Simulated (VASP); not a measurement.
# BaIBr in VASP: notebook

BaIBr is run at these levels: PBE, r2SCAN; tasks: single point.

All numbers are computed with VASP 6.6.1; they aren't measurements. Logs are shortened: lines on timing, memory, paths and dates and some standing lists are left out, and cuts for length are marked.

### Step 1. The cell of the first run

The cell holds a slab with vacuum, 3 atoms: a = 5.050 Å, b = 5.050 Å, c = 31.881 Å, α = 90.00°, β = 90.00°, γ = 120.00°.

### Step 2. Single point, PBE

INCAR

```
PREC     = Accurate       # precision mode
ENCUT    = 400            # plane-wave cutoff, eV
EDIFF    = 1E-6           # SCF threshold, eV
ISMEAR   = 0              # smearing method
SIGMA    = 0.01           # smearing width, eV
LREAL    = False          # projectors in reciprocal space
LASPH    = True           # aspherical terms in the spheres
NELM     = 120            # most SCF steps
ALGO     = Normal         # electronic algorithm
ISIF     = 2              # what is computed and relaxed
LWAVE    = False          # write WAVECAR
LCHARG   = False          # write CHGCAR
LDIPOL   = True         
IDIPOL   = 3            
DIPOL    = 0.5 0.5 0.282
GGA      = PE             # functional
NBANDS   = 19             # bands
GGA_COMPAT= False        
NELMDL   = -8
```

KPOINTS

```
regular mesh
0
Gamma
  6 6 1
```

POSCAR

```
BaIBr
1.0
    5.0504114418      0.0000000000      0.0000000000
   -2.5252057209      4.3737846081      0.0000000000
    0.0000000000      0.0000000000     31.8808942312
Ba Br I
1 1 1
Direct
    0.0000000000      0.0000000000      0.2865099079
    0.3333333333      0.6666666667      0.3321510037
    0.6666666667      0.3333333333      0.2282413052
```

Potentials or basis: VASP PAW PBE potentials, release 64 (Ba_sv, Br, I).

Run with:

```
cat potpaw_PBE.64/Ba_sv/POTCAR potpaw_PBE.64/Br/POTCAR potpaw_PBE.64/I/POTCAR > POTCAR
mpirun -np 1 vasp_std > vasp.out
```

OUTCAR:

```text
PREC = Accurate
   ENCUT = 400
   EDIFF = 1E-6
   ISMEAR = 0
   LREAL = False
   LASPH = True
   NELM = 120
   ISIF = 2
   GGA = PE
   NELMDL = -8

 ion  position               nearest neighbor table
   1  0.000  0.000  0.287-   2 3.26   2 3.26   2 3.26   3 3.46   3 3.46   3 3.46
   2  0.333  0.667  0.332-   1 3.26   1 3.26   1 3.26
   3  0.667  0.333  0.228-   1 3.46   1 3.46   1 3.46

  LATTYP: Found a hexagonal cell.
 ALAT       =     5.0504114418
 C/A-ratio  =     6.3125340576

  Lattice vectors:

 A1 = (   5.0504114418,   0.0000000000,   0.0000000000)
 A2 = (  -2.5252057209,   4.3737846081,   0.0000000000)
 A3 = (   0.0000000000,   0.0000000000,  31.8808942312)

Analysis of symmetry for initial positions (statically):
=====================================================================
 Subroutine PRICEL returns:
 Original cell was already a primitive cell.

 Routine SETGRP: Setting up the symmetry group for a
 hexagonal supercell.

 Subroutine GETGRP returns: Found  6 space group operations
 (whereof  6 operations were pure point group operations)
 out of a pool of 24 trial point group operations.

The static configuration has the point symmetry C_3v.

Analysis of symmetry for dynamics (positions and initial velocities):
=====================================================================
 Subroutine PRICEL returns:
 Original cell was already a primitive cell.

 Routine SETGRP: Setting up the symmetry group for a
 hexagonal supercell.

 Subroutine GETGRP returns: Found  6 space group operations
 (whereof  6 operations were pure point group operations)
 out of a pool of 24 trial point group operations.

The dynamic configuration has the point symmetry C_3v.

 Subroutine INISYM returns: Found  6 space group operations
 (whereof  6 operations are pure point group operations),
 and found     1 'primitive' translations

----------------------------------------------------------------------------------------

                                     Primitive cell

  volume of cell :     704.2302

  direct lattice vectors                    reciprocal lattice vectors
     5.050411442  0.000000000  0.000000000     0.198003670  0.114317472  0.000000000
    -2.525205721  4.373784608  0.000000000     0.000000000  0.228634944  0.000000000
     0.000000000  0.000000000 31.880894231     0.000000000  0.000000000  0.031366749

  length of vectors
     5.050411442  5.050411442 31.880894231     0.228634944  0.228634944  0.031366749

  position of ions in fractional coordinates (direct lattice)
     0.000000000  0.000000000  0.286509908
     0.333333333  0.666666667  0.332151004
     0.666666667  0.333333333  0.228241305

  ion indices of the primitive-cell ions
   primitive index   ion index
                 1           1
                 2           2
                 3           3

----------------------------------------------------------------------------------------

 KPOINTS: regular mesh

Automatic generation of k-mesh.
 Grid dimensions read from file:
 generate k-points for:    6    6    1

 Generating k-lattice:

  Cartesian coordinates                     Fractional coordinates (reciprocal lattice)
     0.033000612  0.019052912  0.000000000     0.166666667  0.000000000  0.000000000
     0.000000000  0.038105824  0.000000000     0.000000000  0.166666667  0.000000000
     0.000000000  0.000000000  0.031366749     0.000000000  0.000000000  1.000000000

  Length of vectors
     0.038105824  0.038105824  0.031366749

  Shift w.r.t. Gamma in fractional coordinates (k-lattice)
     0.000000000  0.000000000  0.000000000

 Subroutine IBZKPT returns following result:
 ===========================================

 Found      7 irreducible k-points:

 Following reciprocal coordinates:
            Coordinates               Weight
  0.000000  0.000000  0.000000      1.000000
  0.166667  0.000000  0.000000      6.000000
  0.333333 -0.000000  0.000000      6.000000
  0.500000  0.000000  0.000000      3.000000
  0.166667  0.166667  0.000000      6.000000
  0.333333  0.166667  0.000000     12.000000
  0.333333  0.333333  0.000000      2.000000
   k-points           NKPTS =      7   k-points in BZ     NKDIM =      7   number of bands    NBANDS=     19
   number of dos      NEDOS =    301   number of ions     NIONS =      3
   total plane-waves  NPLWV = 272160
   dimension x,y,z NGX =    36 NGY =   36 NGZ =  210
   dimension x,y,z NGXF=    72 NGYF=   72 NGZF=  420
   ions per type =               1   1   1
   NGX,Y,Z   is equivalent  to a cutoff of  11.85, 11.85, 10.95 a.u.
   NGXF,Y,Z  is equivalent  to a cutoff of  23.70, 23.70, 21.90 a.u.
 SYSTEM =  unknown system
   PREC   = accura    normal or accurate (medium, high low for compatibility)
   ISTART =      0    job   : 0-new  1-cont  2-samecut
   ICHARG =      2    charge: 1-file 2-atom 10-const
   ISPIN  =      1    spin polarized calculation?
   LNONCOLLINEAR =      F non collinear calculations
   LSORBIT =      F    spin-orbit coupling
   LASPH  =      T    aspherical Exc in radial PAW
   ENCUT  =  400.0 eV  29.40 Ry    5.42 a.u.   8.24  8.24 51.99*2*pi/ulx,y,z
   NELM   =    120;   NELMIN=  2; NELMDL= -8     # of ELM steps
   EDIFF  = 0.1E-05   stopping-criterion for ELM
   LREAL  =      F    real-space projection
   EDIFFG = 0.1E-04   stopping-criterion for IOM
   NSW    =      0    number of steps for IOM
   IBRION =     -1    ionic relax: 0-MD 1-quasi-New 2-CG
   NFREE  =      0    steps in history (QN), initial steepest desc. (CG)
   ISIF   =      2    stress and relaxation
   ISYM   =      2    0-nonsym 1-usesym 2-fastsym
   POTIM  = 0.5000    time-step for ionic-motion
   TEBEG  =    0.0;   TEEND  =   0.0 temperature during run
   PSTRESS=    0.0 pullay stress
   NELECT =      24.0000    total number of electrons
   NUPDOWN=      -1.0000    fix difference up-down
   EMIN   =  10.00;   EMAX   =-10.00  energy-range for DOS
   EFERMI =   0.00;   METHOD = LEGACY
   ISMEAR =     0;   SIGMA  =   0.01  broadening in eV -4-tet -1-fermi 0-gaus
   EFERMI_NEDOS =   21; number of points for ismear=-14 and -15
   IALGO  =     38    algorithm
   IMIX   =      4    mixing-type and parameters
     AMIX     =   0.40;   BMIX     =  1.00
     AMIX_MAG =   1.60;   BMIX_MAG =  1.00
  volume/ion in A,a.u.               =     234.74      1584.13
  Fermi-wavevector in a.u.,A,eV,Ry     =   0.530771  1.003011  3.833001  0.281718
  Thomas-Fermi vector in A             =   1.553486
   LORBIT       =      0    0 simple, 1 ext, 2 COOP (PROOUT), +10 PAW based schemes
   GGA     = PE    functional components
   LHFCALC =     F    Hartree Fock is set to
   AEXX    =    0.0000 exact exchange contribution
   IVDW    =     0    specifies the selected vdW correction
   LEPSILON=     F    determine dielectric tensor
   LRPA    =     F    only Hartree local field effects (RPA)
 non-spin polarized calculation
 Gauss-broadening in eV      SIGMA  =   0.01
  energy-cutoff  :      400.00
  volume of cell :      704.23
 maximum number of plane-waves:     12830
 NGX is ok and might be reduce to    36
   NGX = 17   NGY = 17   NGZ =103

 dipolmoment           0.000000      0.000000      0.000019 electrons x Angstroem

 number of electron      24.0000005 magnetization

 dipolmoment           0.000000      0.000000     -0.058685 electrons x Angstroem

 Free energy of the ion-electron system (eV)
  ---------------------------------------------------
  ext. energy  EPLUGINS =         0.00000000
  ---------------------------------------------------
  free energy    TOTEN  =       -10.95868392 eV

  energy without entropy =      -10.95868392  energy(sigma->0) =      -10.95868392

 E-fermi :  -5.4422     XC(G=0):  -1.7556

 val. band max:       -5.5939952416   @ k =   0.0000   0.0000   0.0000
 cond. band min:      -1.1126137271   @ k =   0.5000   0.0000   0.0000
 fundamental gap:      4.4813815145
 Fermi energy:        -5.4421813970

 k-point     1 :       0.0000    0.0000    0.0000
  band No.  band energies     occupation
      1     -31.6847      2.00000
      2     -18.5602      2.00000
      3     -16.9619      2.00000
      4     -16.8311      2.00000
      5     -16.8311      2.00000
      6     -15.5863      2.00000
      7      -6.9102      2.00000
      8      -6.8659      2.00000
      9      -6.8659      2.00000
     10      -5.7422      2.00000
     11      -5.5940      2.00000
     12      -5.5940      2.00000
     13      -1.0129      0.00000
     14      -0.6208      0.00000
     15      -0.6208      0.00000
     16      -0.0234      0.00000
     17       0.4388      0.00000
     18       1.0226      0.00000
     19       1.0704      0.00000

 k-point     2 :       0.1667    0.0000    0.0000
  band No.  band energies     occupation
      1     -31.6827      2.00000
      2     -18.5817      2.00000
      3     -17.0650      2.00000
      4     -16.8416      2.00000
      5     -16.7188      2.00000
      6     -15.5837      2.00000
      7      -6.9332      2.00000
      8      -6.8194      2.00000
      9      -6.8047      2.00000
     10      -5.8481      2.00000
     11      -5.6563      2.00000
     12      -5.6469      2.00000
     13      -0.8471      0.00000
     14      -0.5183      0.00000
     15      -0.3628      0.00000
     16       0.0120      0.00000
     17       0.3118      0.00000
     18       1.0675      0.00000
     19       1.1703      0.00000

 k-point     3 :       0.3333   -0.0000    0.0000
  band No.  band energies     occupation
      1     -31.6785      2.00000
      2     -18.6315      2.00000
      3     -17.0599      2.00000
      4     -16.8625      2.00000
      5     -16.7369      2.00000
      6     -15.5383      2.00000
      7      -7.0346      2.00000
      8      -6.7366      2.00000
      9      -6.6572      2.00000
     10      -6.0567      2.00000
     11      -5.7570      2.00000
     12      -5.6671      2.00000
     13      -1.0276      0.00000
     14      -0.0482      0.00000
     15       0.2049      0.00000
     16       0.2502      0.00000
     17       0.8151      0.00000
     18       1.2044      0.00000
     19       1.7435      0.00000

 k-point     4 :       0.5000    0.0000    0.0000
  band No.  band energies     occupation
      1     -31.6765      2.00000
      2     -18.6590      2.00000
      3     -16.9251      2.00000
      4     -16.8910      2.00000
      5     -16.8729      2.00000
      6     -15.4990      2.00000
      7      -7.1296      2.00000
      8      -6.7022      2.00000
      9      -6.5504      2.00000
     10      -6.0610      2.00000
     11      -5.7948      2.00000
     12      -5.7514      2.00000
     13      -1.1126      0.00000
     14       0.0606      0.00000
     15       0.5551      0.00000
     16       0.8474      0.00000
     17       1.0260      0.00000
     18       1.3390      0.00000
     19       1.7485      0.00000

 k-point     5 :       0.1667    0.1667    0.0000
  band No.  band energies     occupation
      1     -31.6796      2.00000
      2     -18.6166      2.00000
      3     -17.0932      2.00000
      4     -16.8756      2.00000
      5     -16.6744      2.00000
      6     -15.5603      2.00000
      7      -6.9593      2.00000
      8      -6.7900      2.00000
      9      -6.6952      2.00000
     10      -6.0146      2.00000
     11      -5.7815      2.00000
     12      -5.6344      2.00000
     13      -0.7434      0.00000
     14      -0.4722      0.00000
     15       0.0152      0.00000
     16       0.3033      0.00000
     17       0.4608      0.00000
     18       1.2687      0.00000
     19       1.5915      0.00000

 k-point     6 :       0.3333    0.1667    0.0000
  band No.  band energies     occupation
      1     -31.6765      2.00000
      2     -18.6527      2.00000
      3     -17.0706      2.00000
      4     -16.9160      2.00000
      5     -16.6887      2.00000
      6     -15.5200      2.00000
      7      -7.0242      2.00000
      8      -6.7577      2.00000
      9      -6.5695      2.00000
     10      -6.0577      2.00000
     11      -5.8824      2.00000
     12      -5.7273      2.00000
     13      -0.8261      0.00000
     14      -0.2127      0.00000
     15       0.2491      0.00000
     16       0.7437      0.00000
     17       0.9865      0.00000
     18       1.6331      0.00000
     19       2.1134      0.00000

 k-point     7 :       0.3333    0.3333    0.0000
  band No.  band energies     occupation
      1     -31.6754      2.00000
      2     -18.6592      2.00000
      3     -17.1294      2.00000
      4     -16.9179      2.00000
      5     -16.6293      2.00000
      6     -15.5222      2.00000
      7      -6.9053      2.00000
      8      -6.8367      2.00000
      9      -6.5460      2.00000
     10      -6.1022      2.00000
     11      -5.8868      2.00000
     12      -5.8085      2.00000
     13      -0.4389      0.00000
     14      -0.3883      0.00000
     15       0.0220      0.00000
     16       0.7947      0.00000
     17       1.2537      0.00000
     18       2.0991      0.00000
     19       2.4797      0.00000

------------------------ aborting loop because EDIFF is reached ----------------------------------------

 vacuum level on the upper side and lower side of the slab       (xc-potential included)        -0.241         0.230

  FORCE on cell =-STRESS in cart. coord.  units (eV):
  Direction    XX          YY          ZZ          XY          YZ          ZX
  --------------------------------------------------------------------------------------
  -------------------------------------------------------------------------------------
  Total        0.3292070      0.3292070      0.2264938     -0.0000000      0.0000000      0.0000000
  in kB        0.7489710      0.7489710      0.5152907     -0.0000000      0.0000000      0.0000000
  external PRESSURE =       0.6710775 kB  Pullay stress =       0.0000000 kB

 VOLUME and BASIS-vectors are now :
 -----------------------------------------------------------------------------
  energy-cutoff  :      400.00
  volume of cell :      704.23
      direct lattice vectors                 reciprocal lattice vectors
     5.050411442  0.000000000  0.000000000     0.198003670  0.114317472  0.000000000
    -2.525205721  4.373784608  0.000000000     0.000000000  0.228634944  0.000000000
     0.000000000  0.000000000 31.880894231     0.000000000  0.000000000  0.031366749

 POSITION                                       TOTAL-FORCE (eV/Angst)
 -----------------------------------------------------------------------------------
      0.00000      0.00000      9.13419        -0.000000      0.000000     -0.007365
     -0.00000      2.91586     10.58927         0.000000      0.000000      0.078574
      2.52521      1.45793      7.27654        -0.000000     -0.000000     -0.071209
 -----------------------------------------------------------------------------------
    total drift:                               -0.000000      0.000000     -0.000014

  FREE ENERGIE OF THE ION-ELECTRON SYSTEM (eV)
  ---------------------------------------------------
  free  energy   TOTEN  =       -10.9586839228 eV

  energy  without entropy=      -10.9586839228  energy(sigma->0) =      -10.95868392

 vacuum level on the upper side and lower side of the slab         1.043         1.523
```

It took 2.2 min on 1 thread of Intel Xeon 8481C, shared host; peak memory 0.62 GiB.

What came out:

```yaml
Free_energy: -10.9587 eV
Largest_force: 0.079 eV/Å
Band_gap_on_the_k_mesh: 4.48 eV (least direct gap 4.58 eV)
```

Forces on the atoms (eV/Å):
```
Ba   0.000  0.000 -0.007
Br   0.000  0.000  0.079
I    0.000  0.000 -0.071
```

Caveat: spin-orbit coupling is left out, which moves the levels of the heavy elements.

(Continued in part 2 of 2.)
